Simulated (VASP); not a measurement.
Runs of VASP 6.6.1 on Co. The structure is that of space group P6_3/mmc (No. 194), or close to it. The cells are those of the table. 

```csv
task,cell,cutoff (eV),gap on the mesh (eV),pressure (GPa)
single point,"a = 2.454, b = 2.454, c = 3.959 Å, angles 90.0, 90.0, 120.0°, 2 atoms",520,none,(a)
single point,"a = 2.486, b = 2.486, c = 4.010 Å, angles 90.0, 90.0, 120.0°, 2 atoms",520,none,(b)
relaxation of shape and atoms at fixed volume,"relaxed from a = 2.421, b = 2.421, c = 3.905 Å, angles 90.0, 90.0, 120.0°, 2 atoms",600,none,10.5
single point,"a = 2.470, b = 2.470, c = 3.985 Å, angles 90.0, 90.0, 120.0°, 2 atoms",520,none,-5.4
relaxation of shape and atoms at fixed volume,"relaxed from a = 2.438, b = 2.438, c = 3.932 Å, angles 90.0, 90.0, 120.0°, 2 atoms",600,none,4.9
single point,"a = 2.421, b = 2.421, c = 3.906 Å, angles 90.0, 90.0, 120.0°, 2 atoms",520,none,10.3
single point,"a = 2.438, b = 2.438, c = 3.932 Å, angles 90.0, 90.0, 120.0°, 2 atoms",520,none,4.7
```

Alike in all rows: level PBE; potentials or basis VASP PAW PBE potentials, release 64 (Co); no spin polarisation; k mesh 20 × 20 × 12; smearing gaussian 0.05 eV.

Estimate the missing entries.

(a) -0.8; (b) -9.6.

Caveats: the run has no spin polarisation; the cell stands under tension (at least some runs); the cell stands under pressure (at least some runs).

A gap of «none» marks levels without a gap at the run's occupations.

Wall time of the runs with 2 atoms in the input: PBE cell relaxation (2 runs), 1.8 to 2.1 min each; PBE single point (5 runs), 2 to 3.5 min each. They ran on one MPI rank of Intel Xeon 8259CL. Launch command: `mpirun -np 1 vasp_std > vasp.out`. This isn't a like-for-like benchmark. The hosts were shared, so the times are rough.
